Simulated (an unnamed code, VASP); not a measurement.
**SnTe: VASP beside the unnamed code**

```
Sn Te
1.0
     0.00000    3.20617    3.20617
     3.20617    0.00000    3.20617
     3.20617    3.20617    0.00000
Sn Te
1 1
Direct
  0.00861 0.99139 0.99139
  0.49199 0.50801 0.50801
```

Change from the starting cell: mode 1 frozen in at -0.055 Å, equal normal strain along x, y and z +0.0000.

Alike in both runs: task single point; functional PBE; k mesh 10 × 10 × 10; occupations gaussian, width 0.03 eV; no spin polarisation.

```csv
,VASP,unnamed code
version,VASP 6.6.1,unnamed code
potentials or method,"VASP PAW PBE potentials, release 64 (Sn_d, Te)","scalar-relativistic, plane waves, PAW"
plane-wave cutoff (eV),520,420
valence electrons in the cell,20,30
```

|  | VASP | unnamed code | unnamed code less VASP |
| --- | --- | --- | --- |
| gap on the k mesh at the Fermi level (eV) | 0.27 | 0.27 | -0.004 |
| least direct gap on the mesh (eV) | 0.27 | 0.27 | -0.004 |
| pressure (GPa) | 0.0 | 0.1 | +0.06 |
| traceless stress, the component that is largest in VASP (GPa) | 0.18 | 0.18 | -0.003 |
| rms of the force components (eV/Å) | 0.002 | 0.004 | +0.0017 |

Atom by atom the forces differ by 0.002 eV/Å (rms over components). VASP's potentials hold 20 valence electrons a cell and the unnamed code's 30, so a difference there can come from the potentials and not from the codes.

Neither program's run includes spin-orbit coupling.

Time and hardware:

- unnamed code: 14 s of wall time on 1 thread of an Arm Neoverse V1, started by `dft run input.yaml --threads 1 --pin off --max-ram 2048MiB --backend cpu --events-out ev --progress --plain --runs-dir out`.

Each time is that of a single run on a host shared with other jobs, which can slow it. A time includes anything else that the run computed. The unnamed code was a development build. These times show the scale of the cost.
